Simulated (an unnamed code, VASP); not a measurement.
**One calculation of KNaHCl, two programs**

```
K Na H Cl
1.0
     4.19683    0.00000    0.00000
    -2.09842    3.63456    0.00000
     0.00000    0.00000    7.32749
K Na H Cl
1 1 1 1
Direct
  0.00000 0.00000 0.10677
  0.66667 0.33333 0.52413
  0.33333 0.66667 0.38932
  0.66667 0.33333 0.87668
```

Change from the starting cell: species swapped into the SrGaSiH type (P3m1, No. 156).

Alike in both runs: functional PBE; k mesh 4 × 4 × 3; occupations gaussian, width 0.15 eV; no spin polarisation.

The unnamed code relaxed the structure, and its values are those at the end. VASP's run is a single point on that final structure, the one shown.

|  | VASP | unnamed code |
| --- | --- | --- |
| version | VASP 6.6.1 | unnamed code |
| potentials or method | VASP PAW PBE potentials, release 64 (K_sv, Na_pv, H, Cl), cutoff 500 eV | scalar-relativistic, plane waves, PAW |
| valence electrons in the cell | 24 | 26 |

```tsv
	VASP	unnamed code	unnamed code less VASP
gap on the k mesh at the Fermi level (eV)	4.00	4.00	0.000
least direct gap on the mesh (eV)	4.00	4.00	0.000
pressure (GPa)	0.0	0.0	+0.01
rms of the force components (eV/Å)	0.027	0.024	-0.0026
```

VASP's potentials hold 24 valence electrons a cell and the unnamed code's 26, so a difference there can come from the potentials and not from the codes.

The k mesh is coarse, so the values compare programs but aren't converged.

How long it took:

|  | unnamed code | VASP |
| --- | --- | --- |
| wall time | 32 s | not given |
| run on | 1 thread | 1 core |
| processor | Arm Neoverse V1 | Intel Xeon 8259CL |
| launch command | `dft run input.yaml --threads 1 --pin off --max-ram 2560MiB --backend cpu --events-out ev --progress --plain --runs-dir out` | `mpirun -np 1 vasp_std > vasp.out` |

Each run was timed once on a host shared with other jobs, which can slow it. The unnamed code's time covers its whole relaxation, of 14 steps. The unnamed code was a development build.
